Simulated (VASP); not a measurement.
# AgBr (Fm-3m) in VASP: notebook

The runs below take AgBr through single point, with PBE, HSE06.

All numbers are computed with VASP 6.6.1; they aren't measurements. Logs are shortened: lines on timing, memory, paths and dates and some standing lists are left out, and cuts for length are marked.

## (1) The cell of the first run

Symmetry: Fm-3m, No. 225, cubic system. The conventional cell has a = 5.786 Å, b = 5.786 Å, c = 5.786 Å, α = 90.00°, β = 90.00°, γ = 90.00°. Within 3.8 Å of Ag (site symmetry m-3m) lie 6 Br at 2.89 Å. Br (site symmetry m-3m) has 6 Ag at 2.89 Å within 3.8 Å.

## (2) Single point, PBE

The input, INCAR:

```
ALGO     = Normal         # electronic algorithm
EDIFF    = 1E-6           # SCF threshold, eV
ENCUT    = 630            # plane-wave cutoff, eV
GGA      = PE             # functional
GGA_COMPAT= F            
ISIF     = 2              # what is computed and relaxed
ISMEAR   = -1             # smearing method
LASPH    = T              # aspherical terms in the spheres
LCHARG   = F              # write CHGCAR
LREAL    = F              # projectors in reciprocal space
LWAVE    = F              # write WAVECAR
NBANDS   = 20             # bands
NELM     = 120            # most SCF steps
PREC     = Accurate       # precision mode
SIGMA    = 0.02           # smearing width, eV
```

The input, KPOINTS:

```
k-points
0
Gamma
  8 8 8
```

The input, POSCAR:

```
AgBr
1.0
    0.0000000000      2.8927622870      2.8927622870
    2.8927622870      0.0000000000      2.8927622870
    2.8927622870      2.8927622870      0.0000000000
Ag Br
1 1
Direct
    0.0000000000      0.0000000000      0.0000000000
    0.5000000000      0.5000000000      0.5000000000
```

Potentials or basis: VASP PAW PBE potentials, release 64 (Ag_sv_GW, Br).

Command:

```sh
> cat potpaw_PBE.64/Ag_sv_GW/POTCAR potpaw_PBE.64/Br/POTCAR > POTCAR
> mpirun -np 1 vasp_std > vasp.out
```

OUTCAR:

```text
EDIFF = 1E-6
   ENCUT = 630
   GGA = PE
   ISIF = 2
   ISMEAR = -1
   LASPH = T
   LREAL = F
   NELM = 120
   PREC = Accurate

 ion  position               nearest neighbor table
   1  0.000  0.000  0.000-
   2  0.500  0.500  0.500-

  LATTYP: Found a face centered cubic cell.
 ALAT       =     5.7855245740

  Lattice vectors:

 A1 = (   0.0000000000,   2.8927622870,   2.8927622870)
 A2 = (   2.8927622870,   0.0000000000,   2.8927622870)
 A3 = (   2.8927622870,   2.8927622870,   0.0000000000)

Analysis of symmetry for initial positions (statically):
=====================================================================
 Subroutine PRICEL returns:
 Original cell was already a primitive cell.

 Routine SETGRP: Setting up the symmetry group for a
 face centered cubic supercell.

 Subroutine GETGRP returns: Found 48 space group operations
 (whereof 48 operations were pure point group operations)
 out of a pool of 48 trial point group operations.

The static configuration has the point symmetry O_h .

Analysis of symmetry for dynamics (positions and initial velocities):
=====================================================================
 Subroutine PRICEL returns:
 Original cell was already a primitive cell.

 Routine SETGRP: Setting up the symmetry group for a
 face centered cubic supercell.

 Subroutine GETGRP returns: Found 48 space group operations
 (whereof 48 operations were pure point group operations)
 out of a pool of 48 trial point group operations.

The dynamic configuration has the point symmetry O_h .

 Subroutine INISYM returns: Found 48 space group operations
 (whereof 48 operations are pure point group operations),
 and found     1 'primitive' translations

----------------------------------------------------------------------------------------

                                     Primitive cell

  volume of cell :      48.4137

  direct lattice vectors                    reciprocal lattice vectors
     0.000000000  2.892762287  2.892762287    -0.172845174  0.172845174  0.172845174
     2.892762287  0.000000000  2.892762287     0.172845174 -0.172845174  0.172845174
     2.892762287  2.892762287  0.000000000     0.172845174  0.172845174 -0.172845174

  length of vectors
     4.090983659  4.090983659  4.090983659     0.299376623  0.299376623  0.299376623

  position of ions in fractional coordinates (direct lattice)
     0.000000000  0.000000000  0.000000000
     0.500000000  0.500000000  0.500000000

  ion indices of the primitive-cell ions
   primitive index   ion index
                 1           1
                 2           2

----------------------------------------------------------------------------------------

 KPOINTS: k-points

Automatic generation of k-mesh.
 Grid dimensions read from file:
 generate k-points for:    8    8    8

 Generating k-lattice:

  Cartesian coordinates                     Fractional coordinates (reciprocal lattice)
    -0.021605647  0.021605647  0.021605647     0.125000000  0.000000000  0.000000000
     0.021605647 -0.021605647  0.021605647     0.000000000  0.125000000  0.000000000
     0.021605647  0.021605647 -0.021605647     0.000000000  0.000000000  0.125000000

  Length of vectors
     0.037422078  0.037422078  0.037422078

  Shift w.r.t. Gamma in fractional coordinates (k-lattice)
     0.000000000  0.000000000  0.000000000

 Subroutine IBZKPT returns following result:
 ===========================================

 Found     29 irreducible k-points:

 Following reciprocal coordinates:
            Coordinates               Weight
  0.000000  0.000000  0.000000      1.000000
  0.125000  0.000000  0.000000      8.000000
  0.250000  0.000000  0.000000      8.000000
  0.375000  0.000000  0.000000      8.000000
  0.500000  0.000000  0.000000      4.000000
  0.125000  0.125000  0.000000      6.000000
[... 16 lines left out ...]
  0.500000  0.250000  0.125000     48.000000
 -0.375000  0.250000  0.125000     24.000000
 [... further k-points ...]
   k-points           NKPTS =     29   k-points in BZ     NKDIM =     29   number of bands    NBANDS=     20
   number of dos      NEDOS =    301   number of ions     NIONS =      2
   total plane-waves  NPLWV =  46656
   dimension x,y,z NGX =    36 NGY =   36 NGZ =   36
   dimension x,y,z NGXF=    72 NGYF=   72 NGZF=   72
   ions per type =               1   1
   NGX,Y,Z   is equivalent  to a cutoff of  14.63, 14.63, 14.63 a.u.
   NGXF,Y,Z  is equivalent  to a cutoff of  29.26, 29.26, 29.26 a.u.
 SYSTEM =  unknown system
   PREC   = accura    normal or accurate (medium, high low for compatibility)
   ISTART =      0    job   : 0-new  1-cont  2-samecut
   ICHARG =      2    charge: 1-file 2-atom 10-const
   ISPIN  =      1    spin polarized calculation?
   LNONCOLLINEAR =      F non collinear calculations
   LSORBIT =      F    spin-orbit coupling
   LASPH  =      T    aspherical Exc in radial PAW
   ENCUT  =  630.0 eV  46.30 Ry    6.80 a.u.   8.37  8.37  8.37*2*pi/ulx,y,z
   NELM   =    120;   NELMIN=  2; NELMDL= -5     # of ELM steps
   EDIFF  = 0.1E-05   stopping-criterion for ELM
   LREAL  =      F    real-space projection
   EDIFFG = 0.1E-04   stopping-criterion for IOM
   NSW    =      0    number of steps for IOM
   IBRION =     -1    ionic relax: 0-MD 1-quasi-New 2-CG
   NFREE  =      0    steps in history (QN), initial steepest desc. (CG)
   ISIF   =      2    stress and relaxation
   ISYM   =      2    0-nonsym 1-usesym 2-fastsym
   POTIM  = 0.5000    time-step for ionic-motion
   TEBEG  =    0.0;   TEEND  =   0.0 temperature during run
   PSTRESS=    0.0 pullay stress
   NELECT =      26.0000    total number of electrons
   NUPDOWN=      -1.0000    fix difference up-down
   EMIN   =  10.00;   EMAX   =-10.00  energy-range for DOS
   EFERMI =   0.00;   METHOD = LEGACY
   ISMEAR =    -1;   SIGMA  =   0.02  broadening in eV -4-tet -1-fermi 0-gaus
   EFERMI_NEDOS =   21; number of points for ismear=-14 and -15
   IALGO  =     38    algorithm
   IMIX   =      4    mixing-type and parameters
     AMIX     =   0.40;   BMIX     =  1.00
     AMIX_MAG =   1.60;   BMIX_MAG =  1.00
  volume/ion in A,a.u.               =      24.21       163.36
  Fermi-wavevector in a.u.,A,eV,Ry     =   1.330689  2.514637 24.092284  1.770733
  Thomas-Fermi vector in A             =   2.459757
   LORBIT       =      0    0 simple, 1 ext, 2 COOP (PROOUT), +10 PAW based schemes
   GGA     = PE    functional components
   LHFCALC =     F    Hartree Fock is set to
   AEXX    =    0.0000 exact exchange contribution
   IVDW    =     0    specifies the selected vdW correction
   LEPSILON=     F    determine dielectric tensor
   LRPA    =     F    only Hartree local field effects (RPA)
 non-spin polarized calculation
  energy-cutoff  :      630.00
  volume of cell :       48.41
 maximum number of plane-waves:      1807
 NGX is ok and might be reduce to    36

 number of electron      26.0000002 magnetization

 Free energy of the ion-electron system (eV)
  ---------------------------------------------------
  ext. energy  EPLUGINS =         0.00000000
  ---------------------------------------------------
  free energy    TOTEN  =        -2.93473416 eV

  energy without entropy =       -2.93473416  energy(sigma->0) =       -2.93473416

 E-fermi :   3.2827     XC(G=0):  -9.8469

 val. band max:        2.9225782266   @ k =   0.5000   0.0000   0.0000
 cond. band min:       3.5994236153   @ k =   0.0000   0.0000   0.0000
 fundamental gap:      0.6768453886
 Fermi energy:         3.2827384386

 k-point     1 :       0.0000    0.0000    0.0000
  band No.  band energies     occupation
      1     -87.1204      2.00000
      2     -50.6427      2.00000
      3     -50.6427      2.00000
      4     -50.6427      2.00000
      5     -12.0101      2.00000
      6       0.2235      2.00000
[... 12 lines left out ...]
     19      14.6199      0.00000
     20      14.6199      0.00000

 k-point     2 :       0.1250    0.0000    0.0000
  band No.  band energies     occupation
      1     -87.1203      2.00000
      2     -50.6429      2.00000
      3     -50.6427      2.00000
      4     -50.6427      2.00000
      5     -11.9531      2.00000
      6      -0.1590      2.00000
[... 12 lines left out ...]
     19      13.8198      0.00000
     20      14.2087      0.00000

 k-point     3 :       0.2500    0.0000    0.0000
  band No.  band energies     occupation
      1     -87.1203      2.00000
      2     -50.6434      2.00000
      3     -50.6428      2.00000
      4     -50.6428      2.00000
      5     -11.8099      2.00000
      6      -1.0784      2.00000
[... 12 lines left out ...]
     19      14.2620      0.00000
     20      14.2620      0.00000

 k-point     4 :       0.3750    0.0000    0.0000
  band No.  band energies     occupation
      1     -87.1203      2.00000
      2     -50.6439      2.00000
      3     -50.6428      2.00000
      4     -50.6428      2.00000
      5     -11.6575      2.00000
      6      -1.8656      2.00000
[... 12 lines left out ...]
     19      15.3040      0.00000
     20      15.3040      0.00000

 k-point     5 :       0.5000    0.0000    0.0000
  band No.  band energies     occupation
      1     -87.1202      2.00000
      2     -50.6442      2.00000
      3     -50.6428      2.00000
      4     -50.6428      2.00000
      5     -11.5912      2.00000
      6      -2.1556      2.00000
[... 12 lines left out ...]
     19      16.0862      0.00000
     20      16.0862      0.00000
[... 353 lines left out ...]
      6      -1.1864      2.00000
[... 12 lines left out ...]
     19      17.7555      0.00000
     20      17.7591      0.00000

 k-point    22 :       0.3750    0.2500    0.1250
  band No.  band energies     occupation
      1     -87.1203      2.00000
      2     -50.6435      2.00000
      3     -50.6431      2.00000
      4     -50.6429      2.00000
      5     -11.7201      2.00000
      6      -1.4687      2.00000
[... 12 lines left out ...]
     19      16.2990      0.00000
     20      16.8555      0.00000

 k-point    23 :       0.5000    0.2500    0.1250
  band No.  band energies     occupation
      1     -87.1203      2.00000
      2     -50.6438      2.00000
      3     -50.6432      2.00000
      4     -50.6430      2.00000
      5     -11.6095      2.00000
      6      -1.6744      2.00000
[... 12 lines left out ...]
     19      16.6034      0.00000
     20      16.8690      0.00000

 k-point    24 :      -0.3750    0.2500    0.1250
  band No.  band energies     occupation
      1     -87.1203      2.00000
      2     -50.6440      2.00000
      3     -50.6433      2.00000
      4     -50.6430      2.00000
      5     -11.5623      2.00000
      6      -1.7378      2.00000
[... 12 lines left out ...]
     19      15.4470      0.00000
     20      17.1640      0.00000

 [... further k-points ...]

------------------------ aborting loop because EDIFF is reached ----------------------------------------

  FORCE on cell =-STRESS in cart. coord.  units (eV):
  Direction    XX          YY          ZZ          XY          YZ          ZX
  --------------------------------------------------------------------------------------
  -------------------------------------------------------------------------------------
  Total        0.3403927      0.3403927      0.3403927     -0.0000000     -0.0000000      0.0000000
  in kB       11.2647759     11.2647759     11.2647759     -0.0000000     -0.0000000      0.0000000
  external PRESSURE =      11.2647759 kB  Pullay stress =       0.0000000 kB

 VOLUME and BASIS-vectors are now :
 -----------------------------------------------------------------------------
  energy-cutoff  :      630.00
  volume of cell :       48.41
      direct lattice vectors                 reciprocal lattice vectors
     0.000000000  2.892762287  2.892762287    -0.172845174  0.172845174  0.172845174
     2.892762287  0.000000000  2.892762287     0.172845174 -0.172845174  0.172845174
     2.892762287  2.892762287  0.000000000     0.172845174  0.172845174 -0.172845174

 POSITION                                       TOTAL-FORCE (eV/Angst)
 -----------------------------------------------------------------------------------
      0.00000      0.00000      0.00000         0.000000     -0.000000     -0.000000
      2.89276      2.89276      2.89276        -0.000000      0.000000      0.000000
 -----------------------------------------------------------------------------------
    total drift:                               -0.000000      0.000000      0.000000

  FREE ENERGIE OF THE ION-ELECTRON SYSTEM (eV)
  ---------------------------------------------------
  free  energy   TOTEN  =        -2.9347341594 eV

  energy  without entropy=       -2.9347341590  energy(sigma->0) =       -2.93473416
```

Wall time 52 s (1 thread of AMD EPYC 7R13 (Zen 3), shared host); peak memory 0.2 GiB.

Results:

| Property | Result |
| --- | --- |
| Free energy | -2.9347 eV |
| Pressure | 1.1 GPa |
| Band gap on the k mesh | 0.68 eV (least direct gap 2.53 eV) |

Levels at points of the mesh, in eV from the valence-band top:
```tsv
k point	band 9	band 10	band 11	band 12	band 13	band 14	band 15	band 16	band 17	band 18
(0.00, 0.00, 0.00)	-2.70	-2.70	-1.85	-1.85	-1.85	0.68	9.92	9.92	9.92	11.19
(0.50, 0.00, 0.00)	-2.41	-2.41	-2.08	0.00	0.00	3.80	6.45	6.81	6.81	12.19
(0.50, 0.50, 0.00)	-2.72	-2.55	-2.31	-2.31	-2.23	1.65	7.10	8.97	10.93	10.93
```

Caveat: semilocal functionals underestimate gaps, and a narrow one can read as zero.

(Part 1 of 2 ends here.)
